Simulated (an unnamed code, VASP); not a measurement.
MoSeO: VASP beside the unnamed code

File POSCAR:

```
MoSeO
1.0
    3.0118524752      0.0000000000      0.0000000000
   -1.5059262376      2.6083407560      0.0000000000
    0.0000000000      0.0000000000     30.1549739584
Mo O Se
1 1 1
Direct
    0.3333333333      0.6666666667      0.3056667527
    0.6666666667      0.3333333333      0.3427409683
    0.6666666667      0.3333333333      0.2469669537
```

INCAR.step1

```
PREC = Accurate
ENCUT = 520
EDIFF = 1E-5
ISMEAR = 0
SIGMA = 0.01
LREAL = F
LASPH = T
NELM = 100
ALGO = Normal
ISIF = 2
LWAVE = T
LCHARG = F
LDIPOL = T
IDIPOL = 3
DIPOL = 0.5 0.5 0.298
GGA = PE
NBANDS = 20
```

The input INCAR.step2:

```
PREC = Accurate
ENCUT = 520
EDIFF = 1E-6
ISMEAR = 0
SIGMA = 0.01
LREAL = F
LASPH = T
NELM = 100
ALGO = Normal
ISIF = 2
LWAVE = F
LCHARG = F
LDIPOL = T
IDIPOL = 3
DIPOL = 0.5 0.5 0.298
GGA = PE
LHFCALC = T
HFSCREEN = 0.2079
PRECFOCK = Normal
ISTART = 1
NBANDS = 20
```

The input KPOINTS:

```
Automatic mesh
0
Gamma
  6 6 1
```

Input for the unnamed code:

```yaml
crystal:
  lattice:
    - [3.0118524752, 0.0, 0.0]
    - [-1.5059262376, 2.608340756, 0.0]
    - [0.0, 0.0, 30.1549739584]
  atoms:
    - { symbol: Mo, position: [0.3333333333, 0.6666666667, 0.3056667527] }
    - { symbol: O, position: [0.6666666667, 0.3333333333, 0.3427409683] }
    - { symbol: Se, position: [0.6666666667, 0.3333333333, 0.2469669537] }
  periodic: [true, true, false]
kpoints:
  mp_grid: { grid: [6, 6, 1] }
  band_path:
    path: [[0.0, 0.0, 0.0], [0.5, 0.0, 0.0], [0.3333333333, 0.3333333333, 0.0]]
    npoints: 1
hamiltonian:
  xc: hse06
scf:
  occupations: { method: fixed }
  n_extra_bands: 4
output:
  forces: true
  stress: true
  eigenvalues: true
```

Change from the starting cell: hydrostatic strain -1.5%.

Alike in both runs: task single point; functional HSE06; k mesh 6 × 6 × 1; no spin polarisation.

|  | VASP | unnamed code |
| --- | --- | --- |
| version | VASP 6.6.1 | unnamed code |
| potentials or method | VASP PAW PBE potentials, release 64 (Mo_sv, O, Se) | plane waves, PAW |
| plane-wave cutoff (eV) | 520 | 420 |
| occupations | gaussian, width 0.01 eV | fixed |
| valence electrons in the cell | 26 | 36 |

The unnamed code gave:

| Quantity | Value |
| --- | --- |
| gap on the k mesh at the Fermi level (eV) | 1.59 |
| rms of the force components (eV/Å) | 0.182 |

**Question.** Estimate VASP's values.

**Answer.** gap on the k mesh at the Fermi level (eV): 1.58; rms of the force components (eV/Å): 0.163.

Atom by atom the forces differ by 0.029 eV/Å (rms over components). VASP's potentials hold 26 valence electrons a cell and the unnamed code's 36, so a difference there can come from the potentials and not from the codes. The unnamed code's warnings: stress exchange threshold loose, stress scf threshold loose.

Run times:

- unnamed code: 38 s of wall time on 4 threads of an AMD EPYC 9R45 (Zen 5), started by `dft run input.yaml --threads 4 --pin off --max-ram 5529MiB --backend cpu --events-out ev --progress --plain --runs-dir out`.

Each run was timed once on a host shared with other jobs, which can slow it. A run may also have computed things that aren't shown. The unnamed code was a development build. These times show the scale of the cost.
